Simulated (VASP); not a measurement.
# GaSb (Immm) in VASP: further runs

GaSb is run at these levels: LDA; tasks: single point.

Everything below comes from runs of VASP 6.6.1. Logs are shortened: lines on timing, memory, paths and dates and some standing lists are left out, and cuts for length are marked.

### 1 The cell of the first run

The structure is orthorhombic, space group Immm (No. 71). The conventional cell has a = 3.325 Å, b = 4.767 Å, c = 5.487 Å, α = 90.00°, β = 90.00°, γ = 90.00°. Ga (site symmetry mmm) has 6 Sb at 2.38 to 3.21 Å and 2 Ga at 3.33 Å within 3.4 Å. Sb (site symmetry mmm) has 6 Ga at 2.38 to 3.21 Å and 2 Sb at 3.33 Å within 3.4 Å.

### 2 Single point, LDA

Contents of INCAR:

```
SYSTEM = GaSb
PREC = Accurate ; ENCUT = 520
EDIFF = 1E-6 ; ISMEAR = 0
SIGMA = 0.15 ; LREAL = .FALSE.
LASPH = .TRUE. ; NELM = 100
ALGO = Normal ; ISIF = 2
LWAVE = .FALSE. ; LCHARG = .FALSE.
NBANDS = 16
```

Contents of KPOINTS:

```
Automatic mesh
0
G
  16 16 16
  0 0 0
```

Contents of POSCAR:

```
GaSb
1.0
   -1.6625920986      2.7435673580      2.3835103098
    1.6625920986     -2.7435673580      2.3835103098
    1.6625920986      2.7435673580     -2.3835103098
Ga Sb
1 1
Direct
    0.0000000000      0.0000000000      0.0000000000
    0.5000000000      0.5000000000      0.0000000000
```

Potentials or basis: VASP PAW LDA potentials, release 64 (Ga_d, Sb).

The run is started by

```console
$ cat potpaw_LDA.64/Ga_d/POTCAR potpaw_LDA.64/Sb/POTCAR > POTCAR
$ mpirun -np 1 vasp_std > vasp.out
```

OUTCAR:

```text
SYSTEM = GaSb
   PREC = Accurate
   ENCUT = 520
   EDIFF = 1E-6
   ISMEAR = 0
   LREAL = .FALSE.
   LASPH = .TRUE.
   NELM = 100
   ISIF = 2

 ion  position               nearest neighbor table
   1  0.000  0.000  0.000-   2 2.38   2 2.38   2 3.21   2 3.21   2 3.21   2 3.21
   2  0.500  0.500  0.000-   1 2.38   1 2.38   1 3.21   1 3.21   1 3.21   1 3.21

  LATTYP: Found a body centered orthorhombic cell.
 ALAT       =     3.3251841972
 B/A-ratio  =     1.4336109932
 C/A-ratio  =     1.6501746642

  Lattice vectors:

 A1 = (   1.6625920986,  -2.7435673580,  -2.3835103098)
 A2 = (  -1.6625920986,  -2.7435673580,   2.3835103098)
 A3 = (  -1.6625920986,   2.7435673580,  -2.3835103098)

Analysis of symmetry for initial positions (statically):
=====================================================================
 Subroutine PRICEL returns:
 Original cell was already a primitive cell.

 Routine SETGRP: Setting up the symmetry group for a
 body centered orthorhombic supercell.

 Subroutine GETGRP returns: Found  8 space group operations
 (whereof  8 operations were pure point group operations)
 out of a pool of  8 trial point group operations.

The static configuration has the point symmetry D_2h.

Analysis of symmetry for dynamics (positions and initial velocities):
=====================================================================
 Subroutine PRICEL returns:
 Original cell was already a primitive cell.

 Routine SETGRP: Setting up the symmetry group for a
 body centered orthorhombic supercell.

 Subroutine GETGRP returns: Found  8 space group operations
 (whereof  8 operations were pure point group operations)
 out of a pool of  8 trial point group operations.

The dynamic configuration has the point symmetry D_2h.

 Subroutine INISYM returns: Found  8 space group operations
 (whereof  8 operations are pure point group operations),
 and found     1 'primitive' translations

----------------------------------------------------------------------------------------

                                     Primitive cell

  volume of cell :      43.4889

  direct lattice vectors                    reciprocal lattice vectors
    -1.662592099  2.743567358  2.383510310     0.000000000  0.182244478  0.209774633
     1.662592099 -2.743567358  2.383510310     0.300735220  0.000000000  0.209774633
     1.662592099  2.743567358 -2.383510310     0.300735220  0.182244478  0.000000000

  length of vectors
     3.996560488  3.996560488  3.996560488     0.277882072  0.366670245  0.351645734

  position of ions in fractional coordinates (direct lattice)
[... 81 lines left out ...]
   EDIFFG = 0.1E-04   stopping-criterion for IOM
   NSW    =      0    number of steps for IOM
   IBRION =     -1    ionic relax: 0-MD 1-quasi-New 2-CG
   NFREE  =      0    steps in history (QN), initial steepest desc. (CG)
   ISIF   =      2    stress and relaxation
   ISYM   =      2    0-nonsym 1-usesym 2-fastsym
   POTIM  = 0.5000    time-step for ionic-motion
   TEBEG  =    0.0;   TEEND  =   0.0 temperature during run
   PSTRESS=    0.0 pullay stress
   NELECT =      18.0000    total number of electrons
   NUPDOWN=      -1.0000    fix difference up-down
   EMIN   =  10.00;   EMAX   =-10.00  energy-range for DOS
   EFERMI =   0.00;   METHOD = LEGACY
   ISMEAR =     0;   SIGMA  =   0.15  broadening in eV -4-tet -1-fermi 0-gaus
   EFERMI_NEDOS =   21; number of points for ismear=-14 and -15
   IALGO  =     38    algorithm
   IMIX   =      4    mixing-type and parameters
     AMIX     =   0.40;   BMIX     =  1.00
     AMIX_MAG =   1.60;   BMIX_MAG =  1.00
  volume/ion in A,a.u.               =      21.74       146.74
  Fermi-wavevector in a.u.,A,eV,Ry     =   1.220037  2.305535 20.252128  1.488489
  Thomas-Fermi vector in A             =   2.355268
   LORBIT       =      0    0 simple, 1 ext, 2 COOP (PROOUT), +10 PAW based schemes
   GGA     = CA    functional components
   LHFCALC =     F    Hartree Fock is set to
   AEXX    =    0.0000 exact exchange contribution
   IVDW    =     0    specifies the selected vdW correction
   LEPSILON=     F    determine dielectric tensor
   LRPA    =     F    only Hartree local field effects (RPA)
 non-spin polarized calculation
 Gauss-broadening in eV      SIGMA  =   0.15
  energy-cutoff  :      520.00
  volume of cell :       43.49
 maximum number of plane-waves:      1188
 NGX is ok and might be reduce to    30

 number of electron      18.0000003 magnetization

 Free energy of the ion-electron system (eV)
  ---------------------------------------------------
  ext. energy  EPLUGINS =         0.00000000
  ---------------------------------------------------
  free energy    TOTEN  =        -7.38943589 eV

  energy without entropy =       -7.37968420  energy(sigma->0) =       -7.38456005

 E-fermi :   7.6079     XC(G=0): -10.8893

 val. band max:        7.6069266428   @ k =  -0.3125  -0.4375   0.0625
 cond. band min:       7.6268880588   @ k =   0.3750  -0.3750   0.2500
 fundamental gap:      0.0199614160
 Fermi energy:         7.6078551252

 k-point     1 :       0.0000    0.0000    0.0000
  band No.  band energies     occupation
      1      -8.0773      2.00000
      2      -7.8596      2.00000
      3      -7.8208      2.00000
      4      -7.7958      2.00000
      5      -7.7585      2.00000
      6      -5.1920      2.00000
[... 433 lines left out ...]
      3      -7.8221      2.00000
      4      -7.7943      2.00000
      5      -7.7594      2.00000
      6      -5.0504      2.00000
[... 8 lines left out ...]
     15      16.7540      0.00000
     16      16.9595      0.00000

 [... further k-points ...]

------------------------ aborting loop because EDIFF is reached ----------------------------------------

  FORCE on cell =-STRESS in cart. coord.  units (eV):
  Direction    XX          YY          ZZ          XY          YZ          ZX
  --------------------------------------------------------------------------------------
  -------------------------------------------------------------------------------------
  Total       -1.6928635     -1.6476458     12.7592710      0.0000000      0.0000000      0.0000000
  in kB      -62.3668990    -60.7010325    470.0651746      0.0000000      0.0000000      0.0000000
  external PRESSURE =     115.6657477 kB  Pullay stress =       0.0000000 kB

 VOLUME and BASIS-vectors are now :
 -----------------------------------------------------------------------------
  energy-cutoff  :      520.00
  volume of cell :       43.49
      direct lattice vectors                 reciprocal lattice vectors
    -1.662592099  2.743567358  2.383510310     0.000000000  0.182244478  0.209774633
     1.662592099 -2.743567358  2.383510310     0.300735220  0.000000000  0.209774633
     1.662592099  2.743567358 -2.383510310     0.300735220  0.182244478  0.000000000

 POSITION                                       TOTAL-FORCE (eV/Angst)
 -----------------------------------------------------------------------------------
      0.00000      0.00000      0.00000        -0.000000      0.000000      0.000000
      0.00000      0.00000      2.38351         0.000000      0.000000     -0.000000
 -----------------------------------------------------------------------------------
    total drift:                                0.000000     -0.000000     -0.000000

  FREE ENERGIE OF THE ION-ELECTRON SYSTEM (eV)
  ---------------------------------------------------
  free  energy   TOTEN  =        -7.3894358940 eV

  energy  without entropy=       -7.3796841994  energy(sigma->0) =       -7.38456005
```

OSZICAR:

```text
N       E                     dE             d eps       ncg     rms          rms(c)
DAV:   1     0.814875725767E+02    0.81488E+02   -0.86652E+03 20496   0.152E+03
DAV:   2    -0.143880767571E+01   -0.82926E+02   -0.80030E+02 23208   0.307E+02
DAV:   3    -0.737962964300E+01   -0.59408E+01   -0.59175E+01 23896   0.643E+01
DAV:   4    -0.747767297519E+01   -0.98043E-01   -0.98026E-01 25160   0.904E+00
DAV:   5    -0.747988867422E+01   -0.22157E-02   -0.22157E-02 25528   0.121E+00    0.352E+00
DAV:   6    -0.741204403881E+01    0.67845E-01   -0.67868E-02 26576   0.485E+00    0.199E+00
DAV:   7    -0.739018149898E+01    0.21863E-01   -0.29750E-02 29496   0.165E+00    0.389E-01
DAV:   8    -0.738949392597E+01    0.68757E-03   -0.37784E-03 25128   0.724E-01    0.106E-01
DAV:   9    -0.738944597698E+01    0.47949E-04   -0.24514E-04 26656   0.131E-01    0.253E-02
DAV:  10    -0.738943584147E+01    0.10136E-04   -0.25469E-05 25056   0.462E-02    0.101E-02
DAV:  11    -0.738943589398E+01   -0.52510E-07   -0.29130E-06 24248   0.140E-02
   1 F= -.73894359E+01 E0= -.73845600E+01  d E =-.975169E-02
```

Wall time 5.9 min (1 thread of AMD EPYC 7R43 (Zen 3), shared host); peak memory 0.48 GiB.

What came out:

- Free energy: -7.3894 eV
- Pressure: 11.6 GPa
- Band gap on the k mesh: zero (bands 9 and 10 overlap by 6.47 eV)

Caveat: the cell differs from its parent crystal (strain +e along x and -e along y -0.0200, strain +e along z and -e/2 along x and y -0.1500); the stress differs along the axes, from -6 to 47 GPa; spin-orbit coupling is left out, which moves the levels of the heavy elements.

### 3 Single point, LDA

Contents of INCAR:

```
PREC = Accurate
ENCUT = 520
EDIFF = 1E-6
ISMEAR = 0
SIGMA = 0.15
LREAL = F
LASPH = T
NELM = 80
ALGO = Normal
ISIF = 2
LWAVE = F
LCHARG = F
GGA = CA
NBANDS = 16
```

Contents of KPOINTS:

```
regular mesh
0
Gamma
  16 16 16
```

Contents of POSCAR:

```
GaSb
1.0
   -1.4577229300      2.3176253937      3.2247492426
    1.4577229300     -2.3176253937      3.2247492426
    1.4577229300      2.3176253937     -3.2247492426
Ga Sb
1 1
Direct
    0.0000000000      0.0000000000      0.0000000000
    0.5000000000      0.5000000000      0.0000000000
```

Potentials or basis: VASP PAW LDA potentials, release 64 (Ga_d, Sb).

The run is started by

```console
$ cat potpaw_LDA.64/Ga_d/POTCAR potpaw_LDA.64/Sb/POTCAR > POTCAR
$ mpirun -np 1 vasp_std > vasp.out
```

Wall time 4.6 min (1 thread of AMD EPYC 7R43 (Zen 3), shared host); peak memory 0.48 GiB.

It converged, with:

```
Free energy            : -7.7824 eV
Pressure               : 8.7 GPa
Band gap on the k mesh : zero (bands 9 and 10 overlap by 6.25 eV)
```

Stress tensor (GPa, compression positive):
```
18.06  0.00  0.00
 0.00 17.62  0.00
 0.00  0.00 -9.51
```

Levels at points of the mesh, in eV from the Fermi level:
```
           k point  band 5  band 6  band 7  band 8  band 9  band 10  band 11  band 12  band 13  band 14
(0.00, 0.00, 0.00)  -15.11  -13.04   -3.84   -2.99   -0.51     2.26     3.68     5.39     5.81    10.15
(0.50, 0.00, 0.00)  -15.11  -11.56   -9.10   -1.72   -0.22     4.36     4.90     5.97     7.89     9.55
(0.00, 0.50, 0.00)  -15.07   -8.38   -7.03   -0.78   -0.07     0.45     1.12     1.57     2.24     8.80
(0.50, 0.50, 0.00)  -15.07   -7.57   -5.98   -3.98   -3.81    -1.03     3.05     6.62     6.81     8.24
(0.50, 0.50, 0.50)  -15.11  -11.32   -5.80   -5.25   -5.01     4.05     7.56     8.01    11.29    11.33
```

Caveat: the cell differs from its parent crystal (strain +e along x and -e along y +0.0000, strain +e along z and -e/2 along x and y +0.1500); the stress differs along the axes, from -10 to 18 GPa; spin-orbit coupling is left out, which moves the levels of the heavy elements.
